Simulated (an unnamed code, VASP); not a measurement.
**One calculation of Ca4BeBi, two programs**

```xyz
6
Lattice="0.0000 4.1485 4.1485 4.1485 0.0000 4.1485 4.1485 4.1485 0.0000" Properties=species:S:1:pos:R:3 pbc="T T T"
Ca    5.1857    3.1114    5.1857
Ca    5.1857    5.1857    3.1114
Ca    3.1114    3.1114    3.1114
Ca    3.1114    5.1857    5.1857
Be    0.0000    0.0000    0.0000
Bi    6.2228    6.2228    6.2228
```

Alike in both runs: task relaxation of cell and atoms; functional PBE; k mesh 4 × 4 × 4; occupations gaussian, width 0.1 eV; no spin polarisation.

|  | VASP | unnamed code |
| --- | --- | --- |
| version | VASP 6.6.1 | unnamed code |
| potentials or method | VASP PAW PBE potentials, release 64 (Ca_sv, Be, Bi_d) | scalar-relativistic, plane waves, PAW |
| plane-wave cutoff (eV) | 600 | 420 |
| valence electrons in the cell | 57 | 57 |

VASP gave:

| Property | Result |
| --- | --- |
| gap on the k mesh at the Fermi level, each at its own relaxed structure (eV) | none |
| relaxed volume (Å³/atom) | 34.49 |
| relaxed length of the cell vector where the two differ most in proportion (Å) | 6.639 |

Task: Which values does the unnamed code return?

Result: gap on the k mesh at the Fermi level, each at its own relaxed structure (eV): none; relaxed volume (Å³/atom): 33.73; relaxed length of the cell vector where the two differ most in proportion (Å): 6.590.

A gap of «none» marks a metal or a gap that the smearing closes.

Neither program's run includes spin-orbit coupling. Noted on VASP's run: the volume moved by over 15 %.

Run times:

|  | VASP | unnamed code |
| --- | --- | --- |
| wall time | not given | 22 s |
| run on | 1 core | 1 thread |
| processor | virtual AMD Turin | Arm Neoverse V2 |
| launch command | `mpirun -np 1 vasp_std > vasp.out` | `dft run input.yaml --threads 1 --pin off --max-ram 2560MiB --backend cpu --events-out ev --progress --plain --runs-dir out` |

Each run was timed once on a shared host, so it is rough. The unnamed code's time covers its whole relaxation, of 6 steps. The unnamed code was a development build. These times show the scale of the cost.
